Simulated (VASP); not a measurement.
# TiNiO2 (R-3m) in VASP: single point with PBE

Aim: the single point of TiNiO2 with PBE.

Program: VASP 6.6.1. These are calculated values, not measurements. Logs are shortened: lines on timing, memory, paths and dates and some standing lists are left out, and cuts for length are marked.

## 1. The cell of the first run

The structure is trigonal, space group R-3m (No. 166). Conventional cell: a = 2.976 Å, b = 2.976 Å, c = 17.112 Å, α = 90.00°, β = 90.00°, γ = 120.00°. Within 2.5 Å of Ti (site symmetry -3m) lie 2 O at 1.85 Å. Within 2.5 Å of O (site symmetry 3m) lie 1 Ti at 1.85 Å and 3 Ni at 1.99 Å. Within 2.6 Å of Ni (site symmetry -3m) lie 6 O at 1.99 Å.

## 2. Single point, PBE

The input, POSCAR:

```
TiNiO2
1.0
    2.9755118800      0.0000000000      0.0000000000
   -1.4877554400      2.5768689800      0.0000000000
    0.0000000000     -1.7179089800      5.7040487900
Ti O Ni
1 2 1
Direct
    0.0000000000      0.0000000000      0.0000000000
    0.1079200000      0.2158400000      0.3237600000
    0.8920800000      0.7841600000      0.6762400000
    0.5000000000      0.0000000000      0.5000000000
```

The input, INCAR.step1:

```
  ALGO = Normal
  EDIFF = 1E-6
  ENCUT = 520
  GGA = PE
  ISIF = 2
  ISMEAR = -1
  LASPH = True
  LCHARG = True
  LMAXMIX = 4
  LREAL = False
  LWAVE = False
  NBANDS = 25
  NELM = 80
  PREC = Accurate
  SIGMA = 0.1
```

The input, KPOINTS.step1:

```
k-points
0
Gamma
  10 10 10
```

The input, INCAR.step2:

```
  ALGO = Normal
  EDIFF = 1E-6
  ENCUT = 520
  GGA = PE
  ICHARG = 11
  ISIF = 2
  ISMEAR = -5
  LASPH = True
  LCHARG = False
  LMAXMIX = 4
  LORBIT = 10
  LREAL = False
  LWAVE = False
  NBANDS = 25
  NEDOS = 1001
  NELM = 80
  PREC = Accurate
  SIGMA = 0.1
```

The input, KPOINTS.step2:

```
k-points
0
Gamma
  15 15 15
```

Potentials or basis: VASP PAW PBE potentials, release 64 (Ti_sv, O, Ni).

Command:

```bash
$ cat potpaw_PBE.64/Ti_sv/POTCAR potpaw_PBE.64/O/POTCAR potpaw_PBE.64/Ni/POTCAR > POTCAR
$ cp INCAR.step1 INCAR
$ cp KPOINTS.step1 KPOINTS
$ mpirun -np 1 vasp_std > vasp.out
$ cp INCAR.step2 INCAR
$ cp KPOINTS.step2 KPOINTS
$ mpirun -np 1 vasp_std > vasp.out
```

OUTCAR:

```text
EDIFF = 1E-6
   ENCUT = 520
   GGA = PE
   ICHARG = 11
   ISIF = 2
   ISMEAR = -5
   LASPH = True
   LORBIT = 10
   LREAL = False
   NELM = 80
   PREC = Accurate

 ion  position               nearest neighbor table
   1  0.000  0.000  0.000-   2 1.85   3 1.85
   2  0.108  0.216  0.324-   1 1.85   4 1.99   4 1.99   4 1.99
   3  0.892  0.784  0.676-   1 1.85   4 1.99   4 1.99   4 1.99
   4  0.500  0.000  0.500-   2 1.99   3 1.99   2 1.99   3 1.99   2 1.99   3 1.99

  LATTYP: Found a trigonal (rhomboedric) cell.
 ALAT       =     5.9571288271
 COS(alpha) =     0.8752560843

  Lattice vectors:

 A1 = (  -0.0000000000,  -1.7179089800,   5.7040487900)
 A2 = (   1.4877564400,   0.8589600000,   5.7040487900)
 A3 = (  -1.4877554400,   0.8589600000,   5.7040487900)

Analysis of symmetry for initial positions (statically):
=====================================================================
 Subroutine PRICEL returns:
 Original cell was already a primitive cell.

 Routine SETGRP: Setting up the symmetry group for a
 trigonal (rhombohedral) supercell.

 Subroutine GETGRP returns: Found 12 space group operations
 (whereof 12 operations were pure point group operations)
 out of a pool of 12 trial point group operations.

The static configuration has the point symmetry D_3d.

Analysis of symmetry for dynamics (positions and initial velocities):
=====================================================================
 Subroutine PRICEL returns:
 Original cell was already a primitive cell.

 Routine SETGRP: Setting up the symmetry group for a
 trigonal (rhombohedral) supercell.

 Subroutine GETGRP returns: Found 12 space group operations
 (whereof 12 operations were pure point group operations)
 out of a pool of 12 trial point group operations.

The dynamic configuration has the point symmetry D_3d.

 Subroutine INISYM returns: Found 12 space group operations
 (whereof 12 operations are pure point group operations),
 and found     1 'primitive' translations

----------------------------------------------------------------------------------------

                                     Primitive cell

  volume of cell :      43.7358

  direct lattice vectors                    reciprocal lattice vectors
     2.975511880  0.000000000  0.000000000     0.336076628  0.194033859  0.058437878
    -1.487755440  2.576868980  0.000000000     0.000000000  0.388067848  0.116875796
     0.000000000 -1.717908980  5.704048790     0.000000000  0.000000000  0.175314068

  length of vectors
     2.975511880  2.975511719  5.957128827     0.392443148  0.405285833  0.175314068

  position of ions in fractional coordinates (direct lattice)
     0.000000000  0.000000000  0.000000000
     0.107920000  0.215840000  0.323760000
     0.892080000  0.784160000  0.676240000
     0.500000000  1.000000000  0.500000000

  ion indices of the primitive-cell ions
   primitive index   ion index
                 1           1
                 2           2
                 3           3
                 4           4

----------------------------------------------------------------------------------------

 KPOINTS: k-points

Automatic generation of k-mesh.
 Grid dimensions read from file:
 generate k-points for:   15   15   15

 Generating k-lattice:

  Cartesian coordinates                     Fractional coordinates (reciprocal lattice)
     0.022405109  0.012935591  0.003895859     0.066666667  0.000000000  0.000000000
     0.000000000  0.025871190  0.007791720     0.000000000  0.066666667 -0.000000000
     0.000000000  0.000000000  0.011687605     0.000000000  0.000000000  0.066666667

  Length of vectors
     0.026162877  0.027019056  0.011687605

  Shift w.r.t. Gamma in fractional coordinates (k-lattice)
     0.000000000  0.000000000  0.000000000

 TETIRR: Found   4998 inequivalent tetrahedra from    20250

 Subroutine IBZKPT returns following result:
 ===========================================

 Found    344 irreducible k-points:

 Following reciprocal coordinates:
            Coordinates               Weight
  0.000000  0.000000  0.000000      1.000000
  0.066667  0.000000 -0.000000      6.000000
  0.133333  0.000000 -0.000000      6.000000
  0.200000  0.000000  0.000000      6.000000
  0.266667  0.000000 -0.000000      6.000000
  0.333333  0.000000 -0.000000      6.000000
[... 16 lines left out ...]
  0.000000  0.133333 -0.000000      6.000000
  0.066667  0.133333  0.000000     12.000000
 [... further k-points ...]
   k-points           NKPTS =    344   k-points in BZ     NKDIM =    344   number of bands    NBANDS=     25
   number of dos      NEDOS =   1001   number of ions     NIONS =      4
   total plane-waves  NPLWV =  27648
   dimension x,y,z NGX =    24 NGY =   24 NGZ =   48
   dimension x,y,z NGXF=    48 NGYF=   48 NGZF=   96
   ions per type =               1   2   1
   NGX,Y,Z   is equivalent  to a cutoff of  13.41, 13.41, 13.40 a.u.
   NGXF,Y,Z  is equivalent  to a cutoff of  26.82, 26.82, 26.79 a.u.
 SYSTEM =  unknown system
   PREC   = accura    normal or accurate (medium, high low for compatibility)
   ISTART =      0    job   : 0-new  1-cont  2-samecut
   ICHARG =     11    charge: 1-file 2-atom 10-const
   ISPIN  =      1    spin polarized calculation?
   LNONCOLLINEAR =      F non collinear calculations
   LSORBIT =      F    spin-orbit coupling
   LASPH  =      T    aspherical Exc in radial PAW
   ENCUT  =  520.0 eV  38.22 Ry    6.18 a.u.   5.53  5.53 11.08*2*pi/ulx,y,z
   NELM   =     80;   NELMIN=  2; NELMDL=  0     # of ELM steps
   EDIFF  = 0.1E-05   stopping-criterion for ELM
   LREAL  =      F    real-space projection
   EDIFFG = 0.1E-04   stopping-criterion for IOM
   NSW    =      0    number of steps for IOM
   IBRION =     -1    ionic relax: 0-MD 1-quasi-New 2-CG
   NFREE  =      0    steps in history (QN), initial steepest desc. (CG)
   ISIF   =      2    stress and relaxation
   ISYM   =      2    0-nonsym 1-usesym 2-fastsym
   POTIM  = 0.5000    time-step for ionic-motion
   TEBEG  =    0.0;   TEEND  =   0.0 temperature during run
   PSTRESS=    0.0 pullay stress
   NELECT =      34.0000    total number of electrons
   NUPDOWN=      -1.0000    fix difference up-down
   EMIN   =  10.00;   EMAX   =-10.00  energy-range for DOS
   EFERMI =   0.00;   METHOD = LEGACY
   ISMEAR =    -5;   SIGMA  =   0.10  broadening in eV -4-tet -1-fermi 0-gaus
   EFERMI_NEDOS =   21; number of points for ismear=-14 and -15
   IALGO  =     38    algorithm
   IMIX   =      4    mixing-type and parameters
     AMIX     =   0.40;   BMIX     =  1.00
     AMIX_MAG =   1.60;   BMIX_MAG =  1.00
  volume/ion in A,a.u.               =      10.93        73.79
  Fermi-wavevector in a.u.,A,eV,Ry     =   1.505296  2.844598 30.829680  2.265918
  Thomas-Fermi vector in A             =   2.616164
   LORBIT       =     10    0 simple, 1 ext, 2 COOP (PROOUT), +10 PAW based schemes
   GGA     = PE    functional components
   LHFCALC =     F    Hartree Fock is set to
   AEXX    =    0.0000 exact exchange contribution
   IVDW    =     0    specifies the selected vdW correction
   LEPSILON=     F    determine dielectric tensor
   LRPA    =     F    only Hartree local field effects (RPA)
 non-spin polarized calculation
 Fermi weights with tetrahedron method with Bloechl corrections
  energy-cutoff  :      520.00
  volume of cell :       43.74
 maximum number of plane-waves:      1215
 NGX is ok and might be reduce to    24

 number of electron      34.0000005 magnetization

 Free energy of the ion-electron system (eV)
  ---------------------------------------------------
  ext. energy  EPLUGINS =         0.00000000
  ---------------------------------------------------
  free energy    TOTEN  =       -27.45272792 eV

  energy without entropy =      -27.45272792  energy(sigma->0) =      -27.45272792

 E-fermi :   7.3317     XC(G=0): -11.8024

 val. band max:        7.3502180684   @ k =   0.0000   0.1333   0.0667
 cond. band min:       7.3055512279   @ k =   0.2000   0.1333  -0.0000
 fundamental gap:     -0.0446668405
 Fermi energy:         7.3316773502

 k-point     1 :       0.0000    0.0000    0.0000
  band No.  band energies     occupation
      1     -49.7716      2.00000
      2     -26.2989      2.00000
      3     -25.7792      2.00000
      4     -25.7792      2.00000
      5     -13.1200      2.00000
      6     -11.2651      2.00000
[... 17 lines left out ...]
     24      12.5618      0.00000
     25      17.0263      0.00000

 k-point     2 :       0.0667    0.0000   -0.0000
  band No.  band energies     occupation
      1     -49.7690      2.00000
      2     -26.2961      2.00000
      3     -25.7971      2.00000
      4     -25.7833      2.00000
      5     -13.0794      2.00000
      6     -11.2617      2.00000
[... 17 lines left out ...]
     24      12.8548      0.00000
     25      17.0164      0.00000

 k-point     3 :       0.1333    0.0000   -0.0000
  band No.  band energies     occupation
      1     -49.7616      2.00000
      2     -26.2880      2.00000
      3     -25.8473      2.00000
      4     -25.7950      2.00000
      5     -12.9624      2.00000
      6     -11.2528      2.00000
[... 17 lines left out ...]
     24      13.5345      0.00000
     25      16.9840      0.00000

 k-point     4 :       0.2000    0.0000    0.0000
  band No.  band energies     occupation
      1     -49.7507      2.00000
      2     -26.2760      2.00000
      3     -25.9207      2.00000
      4     -25.8120      2.00000
      5     -12.7817      2.00000
      6     -11.2430      2.00000
[... 17 lines left out ...]
     24      14.3856      0.00000
     25      16.9152      0.00000
[... 477 lines left out ...]
 k-point    22 :      -0.1333    0.0667    0.0000
  band No.  band energies     occupation
      1     -49.7640      2.00000
      2     -26.2906      2.00000
      3     -25.8305      2.00000
      4     -25.7918      2.00000
      5     -13.0055      2.00000
      6     -11.2485      2.00000
[... 17 lines left out ...]
     24      13.2737      0.00000
     25      17.0068      0.00000

 k-point    23 :       0.0000    0.1333   -0.0000
  band No.  band energies     occupation
      1     -49.7616      2.00000
      2     -26.2881      2.00000
      3     -25.8473      2.00000
      4     -25.7949      2.00000
      5     -12.9444      2.00000
      6     -11.2788      2.00000
[... 17 lines left out ...]
     24      13.7084      0.00000
     25      16.9472      0.00000

 k-point    24 :       0.0667    0.1333    0.0000
  band No.  band energies     occupation
      1     -49.7549      2.00000
      2     -26.2807      2.00000
      3     -25.8907      2.00000
      4     -25.8077      2.00000
      5     -12.8259      2.00000
      6     -11.2829      2.00000
[... 17 lines left out ...]
     24      14.2381      0.00000
     25      16.9253      0.00000

 [... further k-points ...]
[... 5 lines left out ...]
  --------------------------------------------------------------------------------------
  -------------------------------------------------------------------------------------
  Total        4.3686862      4.3686865      6.5486355      0.0000008      0.0000042      0.0000004
  in kB      160.0383895    160.0384023    239.8966286      0.0000311      0.0001545      0.0000140
  external PRESSURE =     186.6578068 kB  Pullay stress =       0.0000000 kB

 VOLUME and BASIS-vectors are now :
 -----------------------------------------------------------------------------
  energy-cutoff  :      520.00
  volume of cell :       43.74
      direct lattice vectors                 reciprocal lattice vectors
     2.975511880  0.000000000  0.000000000     0.336076628  0.194033859  0.058437878
    -1.487755440  2.576868980  0.000000000     0.000000000  0.388067848  0.116875796
     0.000000000 -1.717908980  5.704048790     0.000000000  0.000000000  0.175314068

 POSITION                                       TOTAL-FORCE (eV/Angst)
 -----------------------------------------------------------------------------------
      0.00000      0.00000      0.00000         0.000000      0.000000      0.000000
      0.00000      0.00000      1.84674         0.000000      0.000000      0.673540
      1.48776      0.85896      3.85731        -0.000000     -0.000000     -0.673540
      1.48776     -0.85895      2.85202         0.000000      0.000000      0.000000
 -----------------------------------------------------------------------------------
    total drift:                                0.000000      0.000000     -0.000000

  FREE ENERGIE OF THE ION-ELECTRON SYSTEM (eV)
  ---------------------------------------------------
  free  energy   TOTEN  =       -27.4527279157 eV

  energy  without entropy=      -27.4527279157  energy(sigma->0) =      -27.45272792

 total charge

# of ion       s       p       d       tot
------------------------------------------
    1        2.259   6.182   1.941  10.381
    2        1.581   3.439   0.000   5.020
    3        1.581   3.439   0.000   5.020
    4        0.369   0.512   8.326   9.207
--------------------------------------------------
tot          5.790  13.572  10.267  29.629
```

Wall time 7.1 min (1 thread of Intel Xeon 8259CL, shared host); peak memory 0.48 GiB.

Results:

```yaml
Valence_electrons_inside_the_program's_atomic_spheres: Ti 10.38; O 5.02; Ni 9.21
```

Caveat: the run has no spin polarisation; semilocal functionals often make such compounds metallic where correlation or magnetic order opens a gap, which also shifts bond lengths; tetrahedron occupations give inexact forces and stress in metals.
